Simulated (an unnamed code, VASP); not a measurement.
Two plane-wave programs on MgS

```xyz
2
Lattice="3.2503 0.0000 0.0000 -1.6251 2.8148 0.0000 0.0000 0.0000 5.0149" Properties=species:S:1:pos:R:3 pbc="T T T"
Mg    0.0000    0.0000    4.9686
S     0.0000    0.0000    2.9863
```

Alike in both runs: task relaxation of cell and atoms; functional PBE; k mesh 6 × 6 × 4; occupations gaussian, width 0.1 eV; no spin polarisation.

|  | VASP | unnamed code |
| --- | --- | --- |
| version | VASP 6.6.1 | unnamed code |
| potentials or method | VASP PAW PBE potentials, release 64 (Mg, S), cutoff 600 eV | scalar-relativistic, plane waves, PAW |
| valence electrons in the cell | 8 | 16 |

The unnamed code gave:

| Item | Value |
| --- | --- |
| gap on the k mesh at the Fermi level, each at its own relaxed structure (eV) | 1.69 |
| relaxed volume (Å³/atom) | 50.67 |
| relaxed cell length with the largest relative difference (Å) | 5.132 |

**Question.** What did VASP give for the same quantities?

**Answer.** gap on the k mesh at the Fermi level, each at its own relaxed structure (eV): 1.82; relaxed volume (Å³/atom): 53.81; relaxed cell length with the largest relative difference (Å): 5.286.

One of these differences is far larger than is usual between the two programs; its cause wasn't traced. VASP's potentials hold 8 valence electrons a cell and the unnamed code's 16, so a difference there can come from the potentials and not from the codes.

Noted on VASP's run: the volume moved by over 15 %.

How long it took:

|  | VASP | unnamed code |
| --- | --- | --- |
| wall time | not given | 14 s |
| run on | 1 core | 1 thread |
| processor | Intel Xeon Platinum 8488C (Sapphire Rapids) | Intel Xeon 6975P-C (Granite Rapids) |
| launch command | `mpirun -np 1 vasp_std > vasp.out` | `dft run input.yaml --threads 1 --pin off --max-ram 2560MiB --backend cpu --events-out ev --progress --plain --runs-dir out` |

Each run was timed once on a shared host, so it is rough. The unnamed code's time covers its whole relaxation, of 16 steps. The unnamed code was a development build. These times show the scale of the cost.
